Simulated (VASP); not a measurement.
Crystal: Al2O3.

```
Al O
1.0
     4.35772    0.00000    0.00000
     0.00000    4.35772    0.00000
     0.00000    0.00000    3.66679
Al O
2 3
Direct
  0.00000 0.00000 0.50000
  0.50000 0.50000 0.00000
  0.00000 0.00000 0.00000
  0.00000 0.50000 0.47594
  0.50000 0.00000 0.52406
```

The cell was generated, and may not be a known phase.

- Program: VASP 6.6.1
- Task: relaxation of cell and atoms
- Functional: PBE
- Potentials or basis: VASP PAW PBE potentials, release 64 (Al, O_h)
- Cutoff: 1340 eV
- k mesh: 4 × 4 × 6
- Occupations: gaussian, width 0.1 eV
- Spin: no spin polarisation

At the start: pressure -28.2 GPa; volume 13.93 Å³/atom.

Task: Where does the relaxation end?

Result: Over 31 steps the energy falls by 1054.5 meV/atom and the volume is 9.45 Å³/atom (-32.1 %); space group P-4m2 (No. 115, to 0.1 Å) before and after.

The path:
```
step  energy change (eV)  largest force (eV/Å)  pressure (GPa)  volume (Å³)
   1              0.0000                0.0718          -28.16        69.63
   2             -2.6044                0.1531            5.19        47.74
   3             -2.6096                0.1458            2.43        48.46
   4             -3.1101                0.6118           10.30        45.26
   5             -3.1101                0.6125           10.32        45.25
   6             -3.2154                0.7068           -5.29        48.92
   7             -3.2242                0.6903           -2.22        48.07
   8             -3.2837                0.7429           -2.07        48.00
   9             -3.4572                0.5816           -1.58        47.77
  10             -3.4675                1.0987            1.34        47.19
  11             -3.5467                0.0395           -0.71        47.54
  12             -3.5512                0.1736           -0.34        47.46
  13             -3.5764                0.0485            1.83        47.09
  14             -3.5797                0.2481            6.42        46.38
  15             -3.5863                0.2771            6.23        46.47
  16             -3.6078                0.3655            5.74        46.74
  17             -3.6638                0.5424            5.04        47.24
  18             -3.8600                0.8597            4.14        48.06
  19             -4.5928                1.0229            1.13        48.97
  20             -4.5687                1.5337          -14.27        48.29
  21             -5.0472                0.2443           -3.29        49.10
  22             -5.0718                1.0684          -11.37        48.71
  23             -5.2029                0.2373           -6.27        49.05
  24             -5.2225                0.3914           -7.29        49.00
  25             -5.2156                0.3172           -6.80        49.02
  26             -5.2353                0.6128            6.87        46.25
  27             -5.2601                0.1935            0.67        47.40
  28             -5.2715                0.0968            0.14        47.33
  29             -5.2726                0.0551           -0.08        47.29
  30             -5.2726                0.0581           -0.06        47.30
  31             -5.2727                0.0062           -0.07        47.27
```

Final structure:
```
Al O
1.0
     2.84464    0.00000    0.00000
     0.00000    2.84464    0.00000
     0.00000    0.00000    5.84191
Al O
2 3
Direct
  0.00000 0.00000 0.50000
  0.50000 0.50000 0.00000
  0.00000 0.00000 0.00000
  0.00000 0.50000 0.32837
  0.50000 0.00000 0.67163
```

Caveat: the volume moved by over 15 % at a fixed basis, so the end points are rough.

Timing: the PBE cell relaxation behind this (5 atoms in its input) needed 40 min of wall time on one MPI rank of Intel Xeon Platinum 8259CL (Skylake/Cascade Lake). Command: `mpirun -np 1 vasp_std > vasp.out`. The host was shared with other jobs, which can slow a run.
